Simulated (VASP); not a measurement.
# MgTi2N (Cmmm) in VASP: notebook

Runs on MgTi2N. Level: PBE. Tasks: single point, relaxation of cell and atoms.

Everything below comes from runs of VASP 6.6.1. Logs are shortened: lines on timing, memory, paths and dates and some standing lists are left out, and cuts for length are marked.

## (1) The cell of the first run

Symmetry: Cmmm, No. 65, orthorhombic system. The conventional cell has a = 4.776 Å, b = 8.689 Å, c = 2.910 Å, α = 90.00°, β = 90.00°, γ = 90.00°. Within 3.4 Å of Mg (site symmetry mmm) lie 2 N at 2.39 Å and 2 Mg at 2.91 Å and 12 Ti at 3.12 to 3.31 Å. Within 3.4 Å of Ti (site symmetry m2m) lie 2 N at 2.00 Å and 5 Ti at 2.75 to 2.91 Å and 6 Mg at 3.12 to 3.31 Å. N (site symmetry mmm) has 4 Ti at 2.00 Å and 2 Mg at 2.39 Å within 2.7 Å.

The cell was generated, and may not be a known phase.

## (2) Single point, PBE, collinear spin

The input, INCAR:

```
PREC = Accurate
ENCUT = 600
EDIFF = 1E-6
ISMEAR = 0
SIGMA = 0.1
LREAL = False
LASPH = True
NELM = 200
ALGO = Normal
ISIF = 2
LWAVE = False
LCHARG = False
ISPIN = 2
MAGMOM = 0 1 1 0
LORBIT = 11
LMAXMIX = 4
GGA = PE
NBANDS = 28
GGA_COMPAT = False
```

The input, KPOINTS:

```
Automatic mesh
0
Gamma
  4 4 6
```

The input, POSCAR:

```
MgTi2N
1.0
    2.3880799489     -4.3446935697      0.0000000000
    2.3880799489      4.3446935697      0.0000000000
    0.0000000000      0.0000000000      2.9104602030
Mg Ti N
1 2 1
Direct
    0.0000000000      0.0000000000      0.0000000000
    0.6583259509      0.3416740491      0.5000000000
    0.3416740491      0.6583259509      0.5000000000
    0.5000000000      0.5000000000      0.0000000000
```

Potentials or basis: VASP PAW PBE potentials, release 64 (Mg, Ti_sv, N).

Command:

```bash
$ cat potpaw_PBE.64/Mg/POTCAR potpaw_PBE.64/Ti_sv/POTCAR potpaw_PBE.64/N/POTCAR > POTCAR
$ mpirun -np 1 vasp_std > vasp.out
```

OUTCAR:

```text
PREC = Accurate
   ENCUT = 600
   EDIFF = 1E-6
   ISMEAR = 0
   LREAL = False
   LASPH = True
   NELM = 200
   ISIF = 2
   ISPIN = 2
   LORBIT = 11
   GGA = PE

 ion  position               nearest neighbor table
   1  0.000  0.000  0.000-   4 2.39   4 2.39   3 3.12   3 3.12   2 3.12   2 3.12   2 3.12   3 3.12
                             3 3.12   2 3.12
   2  0.658  0.342  0.500-   4 2.00   4 2.00   3 2.75   3 2.87   3 2.87   1 3.12   1 3.12   1 3.12
                             1 3.12
   3  0.342  0.658  0.500-   4 2.00   4 2.00   2 2.75   2 2.87   2 2.87   1 3.12   1 3.12   1 3.12
                             1 3.12
   4  0.500  0.500  0.000-   2 2.00   3 2.00   2 2.00   3 2.00   1 2.39   1 2.39

  LATTYP: Found a base centered orthorhombic cell.
 ALAT       =     4.7761598978
 B/A-ratio  =     1.8193250070
 C/A-ratio  =     0.6093724384

  Lattice vectors:

 A1 = (   2.3880799489,  -4.3446935697,   0.0000000000)
 A2 = (   2.3880799489,   4.3446935697,   0.0000000000)
 A3 = (   0.0000000000,   0.0000000000,   2.9104602030)

Analysis of symmetry for initial positions (statically):
=====================================================================
 Subroutine PRICEL returns:
 Original cell was already a primitive cell.

 Routine SETGRP: Setting up the symmetry group for a
 base centered orthorhombic supercell.

 Subroutine GETGRP returns: Found  8 space group operations
 (whereof  8 operations were pure point group operations)
 out of a pool of  8 trial point group operations.

The static configuration has the point symmetry D_2h.

Analysis of symmetry for dynamics (positions and initial velocities):
=====================================================================
 Subroutine PRICEL returns:
 Original cell was already a primitive cell.

 Routine SETGRP: Setting up the symmetry group for a
 base centered orthorhombic supercell.

 Subroutine GETGRP returns: Found  8 space group operations
 (whereof  8 operations were pure point group operations)
 out of a pool of  8 trial point group operations.

The dynamic configuration has the point symmetry D_2h.

Analysis of structural, dynamic, and magnetic symmetry:
=====================================================================
 Subroutine PRICEL returns:
 Original cell was already a primitive cell.

 Routine SETGRP: Setting up the symmetry group for a
 base centered orthorhombic supercell.

 Subroutine GETGRP returns: Found  8 space group operations
 (whereof  8 operations were pure point group operations)
 out of a pool of  8 trial point group operations.

The overall configuration has the point symmetry D_2h.

 Subroutine INISYM returns: Found  8 space group operations
 (whereof  8 operations are pure point group operations),
 and found     1 'primitive' translations

----------------------------------------------------------------------------------------

                                     Primitive cell

  volume of cell :      60.3948

  direct lattice vectors                    reciprocal lattice vectors
     2.388079949 -4.344693570  0.000000000     0.209373225 -0.115082915  0.000000000
     2.388079949  4.344693570  0.000000000     0.209373225  0.115082915  0.000000000
     0.000000000  0.000000000  2.910460203     0.000000000  0.000000000  0.343588275

  length of vectors
     4.957750302  4.957750302  2.910460203     0.238916773  0.238916773  0.343588275

  position of ions in fractional coordinates (direct lattice)
     0.000000000  0.000000000  0.000000000
     0.658325951  0.341674049  0.500000000
     0.341674049  0.658325951  0.500000000
     0.500000000  0.500000000  0.000000000

  ion indices of the primitive-cell ions
   primitive index   ion index
                 1           1
                 2           2
                 3           3
                 4           4

----------------------------------------------------------------------------------------

 KPOINTS: Automatic mesh

Automatic generation of k-mesh.
 Grid dimensions read from file:
 generate k-points for:    4    4    6

 Generating k-lattice:

  Cartesian coordinates                     Fractional coordinates (reciprocal lattice)
     0.052343306 -0.028770729  0.000000000     0.250000000 -0.000000000  0.000000000
     0.052343306  0.028770729  0.000000000    -0.000000000  0.250000000  0.000000000
     0.000000000  0.000000000  0.057264712     0.000000000  0.000000000  0.166666667

  Length of vectors
     0.059729193  0.059729193  0.057264712

  Shift w.r.t. Gamma in fractional coordinates (k-lattice)
     0.000000000  0.000000000  0.000000000

 Subroutine IBZKPT returns following result:
 ===========================================

 Found     28 irreducible k-points:

 Following reciprocal coordinates:
            Coordinates               Weight
  0.000000  0.000000  0.000000      1.000000
  0.250000 -0.000000  0.000000      4.000000
  0.500000 -0.000000  0.000000      2.000000
  0.250000  0.250000  0.000000      2.000000
  0.500000  0.250000  0.000000      4.000000
 -0.250000  0.250000  0.000000      2.000000
[... 16 lines left out ...]
  0.250000 -0.000000  0.500000      4.000000
  0.500000 -0.000000  0.500000      2.000000
 [... further k-points ...]
   k-points           NKPTS =     28   k-points in BZ     NKDIM =     28   number of bands    NBANDS=     28
   number of dos      NEDOS =    301   number of ions     NIONS =      4
   total plane-waves  NPLWV =  38400
   dimension x,y,z NGX =    40 NGY =   40 NGZ =   24
   dimension x,y,z NGXF=    80 NGYF=   80 NGZF=   48
   ions per type =               1   2   1
   NGX,Y,Z   is equivalent  to a cutoff of  13.41, 13.41, 13.71 a.u.
   NGXF,Y,Z  is equivalent  to a cutoff of  26.83, 26.83, 27.42 a.u.
 SYSTEM =  unknown system
   PREC   = accura    normal or accurate (medium, high low for compatibility)
   ISTART =      0    job   : 0-new  1-cont  2-samecut
   ICHARG =      2    charge: 1-file 2-atom 10-const
   ISPIN  =      2    spin polarized calculation?
   LNONCOLLINEAR =      F non collinear calculations
   LSORBIT =      F    spin-orbit coupling
   LASPH  =      T    aspherical Exc in radial PAW
   ENCUT  =  600.0 eV  44.10 Ry    6.64 a.u.   9.90  9.90  5.81*2*pi/ulx,y,z
   NELM   =    200;   NELMIN=  2; NELMDL= -5     # of ELM steps
   EDIFF  = 0.1E-05   stopping-criterion for ELM
   LREAL  =      F    real-space projection
   EDIFFG = 0.1E-04   stopping-criterion for IOM
   NSW    =      0    number of steps for IOM
   IBRION =     -1    ionic relax: 0-MD 1-quasi-New 2-CG
   NFREE  =      0    steps in history (QN), initial steepest desc. (CG)
   ISIF   =      2    stress and relaxation
   ISYM   =      2    0-nonsym 1-usesym 2-fastsym
   POTIM  = 0.5000    time-step for ionic-motion
   TEBEG  =    0.0;   TEEND  =   0.0 temperature during run
   PSTRESS=    0.0 pullay stress
   NELECT =      31.0000    total number of electrons
   NUPDOWN=      -1.0000    fix difference up-down
   EMIN   =  10.00;   EMAX   =-10.00  energy-range for DOS
   EFERMI =   0.00;   METHOD = LEGACY
   ISMEAR =     0;   SIGMA  =   0.10  broadening in eV -4-tet -1-fermi 0-gaus
   EFERMI_NEDOS =   21; number of points for ismear=-14 and -15
   IALGO  =     38    algorithm
   IMIX   =      4    mixing-type and parameters
     AMIX     =   0.40;   BMIX     =  1.00
     AMIX_MAG =   1.60;   BMIX_MAG =  1.00
  volume/ion in A,a.u.               =      15.10       101.89
  Fermi-wavevector in a.u.,A,eV,Ry     =   1.310777  2.477010 23.376667  1.718137
  Thomas-Fermi vector in A             =   2.441284
   LORBIT       =     11    0 simple, 1 ext, 2 COOP (PROOUT), +10 PAW based schemes
   GGA     = PE    functional components
   LHFCALC =     F    Hartree Fock is set to
   AEXX    =    0.0000 exact exchange contribution
   IVDW    =     0    specifies the selected vdW correction
   LEPSILON=     F    determine dielectric tensor
   LRPA    =     F    only Hartree local field effects (RPA)
 spin polarized calculation
 Gauss-broadening in eV      SIGMA  =   0.10
  energy-cutoff  :      600.00
  volume of cell :       60.39
 maximum number of plane-waves:      2028
   NGX = 19   NGY = 19   NGZ = 11

 number of electron      31.0000003 magnetization       0.0037717

 Free energy of the ion-electron system (eV)
  ---------------------------------------------------
  ext. energy  EPLUGINS =         0.00000000
  ---------------------------------------------------
  free energy    TOTEN  =       -28.21798539 eV

  energy without entropy =      -28.19711727  energy(sigma->0) =      -28.20755133

 E-fermi :   6.4308     XC(G=0): -10.7834

 val. band max:        6.4203017731   @ k =  -0.2500   0.2500   0.3333
 cond. band min:       6.4633783385   @ k =  -0.2500   0.2500   0.5000
 fundamental gap:      0.0430765654
 Fermi energy:         6.4307605242

 spin component 1

 k-point     1 :       0.0000    0.0000    0.0000
  band No.  band energies     occupation
      1     -50.3845      1.00000
      2     -50.2935      1.00000
      3     -26.8754      1.00000
      4     -26.7502      1.00000
      5     -26.5327      1.00000
      6     -26.4635      1.00000
[... 709 lines left out ...]
     26      13.2996      0.00000
     27      14.1020      0.00000

 [... further k-points ...]

 spin component 2

 k-point     1 :       0.0000    0.0000    0.0000
  band No.  band energies     occupation
      1     -50.3832      1.00000
      2     -50.2922      1.00000
      3     -26.8741      1.00000
      4     -26.7488      1.00000
      5     -26.5314      1.00000
      6     -26.4622      1.00000
[... 709 lines left out ...]
     26      13.3001      0.00000
     27      14.1021      0.00000

 [... further k-points ...]

 [bands above 27 left out]

------------------------ aborting loop because EDIFF is reached ----------------------------------------

  FORCE on cell =-STRESS in cart. coord.  units (eV):
  Direction    XX          YY          ZZ          XY          YZ          ZX
  --------------------------------------------------------------------------------------
  -------------------------------------------------------------------------------------
  Total       -0.0431017      0.0603851     -0.0316715      0.0000000      0.0000000      0.0000000
  in kB       -1.1434190      1.6019197     -0.8401938      0.0000000      0.0000000      0.0000000
  external PRESSURE =      -0.1272310 kB  Pullay stress =       0.0000000 kB

 VOLUME and BASIS-vectors are now :
 -----------------------------------------------------------------------------
  energy-cutoff  :      600.00
  volume of cell :       60.39
      direct lattice vectors                 reciprocal lattice vectors
     2.388079949 -4.344693570  0.000000000     0.209373225 -0.115082915  0.000000000
     2.388079949  4.344693570  0.000000000     0.209373225  0.115082915  0.000000000
     0.000000000  0.000000000  2.910460203     0.000000000  0.000000000  0.343588275

 POSITION                                       TOTAL-FORCE (eV/Angst)
 -----------------------------------------------------------------------------------
      0.00000      0.00000      0.00000         0.000000     -0.000000     -0.000000
      2.38808     -1.37576      1.45523         0.000000     -0.045018      0.000000
      2.38808      1.37576      1.45523         0.000000      0.045018     -0.000000
      2.38808      0.00000      0.00000        -0.000000     -0.000000     -0.000000
 -----------------------------------------------------------------------------------
    total drift:                                0.000000     -0.000000      0.000000

  FREE ENERGIE OF THE ION-ELECTRON SYSTEM (eV)
  ---------------------------------------------------
  free  energy   TOTEN  =       -28.2179853943 eV

  energy  without entropy=      -28.1971172714  energy(sigma->0) =      -28.20755133

 total charge

# of ion       s       p       d       tot
------------------------------------------
    1        0.179   0.163   0.025   0.367
    2        2.207   6.161   1.954  10.323
    3        2.207   6.161   1.954  10.323
    4        1.265   2.472   0.000   3.737
--------------------------------------------------
tot          5.858  14.958   3.934  24.749

 magnetization (x)

# of ion       s       p       d       tot
------------------------------------------
    1       -0.000  -0.000   0.000  -0.000
    2        0.000   0.000   0.001   0.001
    3        0.000   0.000   0.001   0.001
    4       -0.000  -0.000   0.000  -0.000
--------------------------------------------------
tot          0.000  -0.000   0.002   0.002
```

Run time: 4.1 min. Hardware: 1 thread of Oxide Virtual Turin-like, shared host; peak memory 0.24 GiB.

What came out:

* Free energy: -28.2180 eV
* Pressure: 0.0 GPa
* Largest force: 0.045 eV/Å
* Net moment: 0.00 μB per cell
* Valence electrons inside the program's atomic spheres: Mg 0.37; Ti 10.32; N 3.74

Forces on the atoms (eV/Å):
```
Mg   0.000  0.000  0.000
Ti   0.000 -0.045  0.000
Ti   0.000  0.045  0.000
N    0.000  0.000  0.000
```

Stress tensor (GPa, compression positive):
```
-0.11  0.00  0.00
 0.00  0.16  0.00
 0.00  0.00 -0.08
```

Levels at points of the mesh, in eV from the Fermi level:
Spin up:
```tsv
k point	band 14	band 15	band 16	band 17	band 18	band 19
(0.00, 0.00, 0.00)	-1.14	-1.03	0.06	1.92	2.19	2.48
(0.50, 0.00, 0.00)	-1.54	-0.67	-0.35	0.33	1.80	2.23
(0.50, 0.50, 0.00)	-2.24	-0.49	-0.10	1.68	2.14	2.24
(0.00, 0.00, 0.50)	-1.29	-0.89	0.37	0.44	0.95	2.91
(0.50, 0.00, 0.50)	-1.17	0.17	0.39	0.42	2.04	2.17
(0.50, 0.50, 0.50)	-0.78	-0.42	-0.14	1.08	1.47	1.87
```
Spin down:
| k point | band 13 | band 14 | band 15 | band 16 | band 17 | band 18 | band 19 | band 20 |
| --- | --- | --- | --- | --- | --- | --- | --- | --- |
| (0.00, 0.00, 0.00) | -3.92 | -1.14 | -1.03 | 0.06 | 1.92 | 2.20 | 2.48 | 2.49 |
| (0.50, 0.00, 0.00) | -1.81 | -1.53 | -0.67 | -0.35 | 0.34 | 1.80 | 2.23 | 2.32 |
| (0.50, 0.50, 0.00) | -3.57 | -2.24 | -0.49 | -0.10 | 1.68 | 2.15 | 2.24 | 2.72 |
| (0.00, 0.00, 0.50) | -1.35 | -1.29 | -0.89 | 0.38 | 0.44 | 0.95 | 2.91 | 3.06 |
| (0.50, 0.00, 0.50) | -1.25 | -1.17 | 0.17 | 0.39 | 0.43 | 2.04 | 2.18 | 2.19 |
| (0.50, 0.50, 0.50) | -1.13 | -0.77 | -0.42 | -0.14 | 1.08 | 1.47 | 1.87 | 2.69 |

Caveat: the k points lie up to 0.38 Å⁻¹ apart.

## (3) Single point, PBE, collinear spin

This run uses another cell than the first one, of 15.17 Å³/atom.

The input, INCAR:

```
PREC = Accurate ; ENCUT = 600
EDIFF = 1E-6 ; ISMEAR = 0
SIGMA = 0.1 ; LREAL = False
LASPH = True ; NELM = 200
ALGO = Normal ; ISIF = 2
LWAVE = False ; LCHARG = False
ISPIN = 2 ; MAGMOM = 0 1 1 0
LORBIT = 11 ; LMAXMIX = 4
GGA = PE ; NBANDS = 28
GGA_COMPAT = False
```

The input, KPOINTS:

```
regular mesh
0
Gamma
  4 4 6
```

The input, POSCAR:

```
MgTi2N
1.0
    2.3478529200     -4.2372142700      0.0000000000
    2.3478529200      4.2372142700      0.0000000000
    0.0000000000      0.0000000000      3.0492106300
Mg Ti N
1 2 1
Direct
    0.0000000000      0.0000000000      0.0000000000
    0.6718376900      0.3281623100      0.5000000000
    0.3281623100      0.6718376900      0.5000000000
    0.5000000000      0.5000000000      0.0000000000
```

Potentials or basis: VASP PAW PBE potentials, release 64 (Mg, Ti_sv, N).

Command:

```bash
$ cat potpaw_PBE.64/Mg/POTCAR potpaw_PBE.64/Ti_sv/POTCAR potpaw_PBE.64/N/POTCAR > POTCAR
$ mpirun -np 1 vasp_std > vasp.out
```

It took 4.2 min on 1 thread of Oxide Virtual Turin-like, shared host; peak memory 0.24 GiB.

Results (log left out):

| Item | Value |
| --- | --- |
| Free energy | -27.8492 eV |
| Pressure | -6.2 GPa |
| Largest force | 2.022 eV/Å |
| Net moment | 0.00 μB per cell |
| Valence electrons inside the program's atomic spheres | Mg 0.36; Ti 10.26; N 3.66 |

Forces on the atoms (eV/Å):
```
Mg   0.000  0.000  0.000
Ti   0.000  2.022  0.000
Ti   0.000 -2.022  0.000
N    0.000  0.000  0.000
```

Stress tensor (GPa, compression positive):
```
  0.77   0.00   0.00
  0.00  -4.27   0.00
  0.00   0.00 -15.05
```

Levels at points of the mesh, in eV from the Fermi level:
Spin up:
```
           k point  band 11  band 12  band 13  band 14  band 15  band 16  band 17  band 18  band 19  band 20
(0.00, 0.00, 0.00)    -4.28    -4.27    -3.33    -0.96    -0.92     0.29     1.46     1.96     2.22     2.67
(0.50, 0.00, 0.00)    -4.62    -3.36    -1.59    -1.02    -0.49    -0.31     0.22     1.46     1.96     2.58
(0.50, 0.50, 0.00)    -4.33    -3.38    -3.22    -1.82    -0.04     0.16     1.28     1.82     2.03     2.31
(0.00, 0.00, 0.50)    -3.84    -3.57    -1.39    -1.30    -0.98     0.34     0.45     0.94     2.62     3.05
(0.50, 0.00, 0.50)    -4.49    -3.71    -1.34    -1.27    -0.11     0.25     0.25     1.81     2.43     2.56
(0.50, 0.50, 0.50)    -4.11    -3.71    -1.10    -0.85    -0.70     0.19     1.09     1.34     1.69     2.35
```
Spin down:
```csv
k point,band 13,band 14,band 15,band 16,band 17,band 18
"(0.00, 0.00, 0.00)",-3.33,-0.96,-0.92,0.30,1.46,1.96
"(0.50, 0.00, 0.00)",-1.59,-1.02,-0.49,-0.31,0.22,1.46
"(0.50, 0.50, 0.00)",-3.22,-1.82,-0.04,0.16,1.28,1.82
"(0.00, 0.00, 0.50)",-1.39,-1.30,-0.98,0.34,0.45,0.94
"(0.50, 0.00, 0.50)",-1.34,-1.27,-0.11,0.25,0.26,1.81
"(0.50, 0.50, 0.50)",-1.09,-0.85,-0.70,0.19,1.09,1.34
```

Caveat: the k points lie up to 0.38 Å⁻¹ apart; forces of over 1 eV/Å act on the atoms, so gaps and moduli don't describe the material at rest.

(Continued in part 2 of 2.)
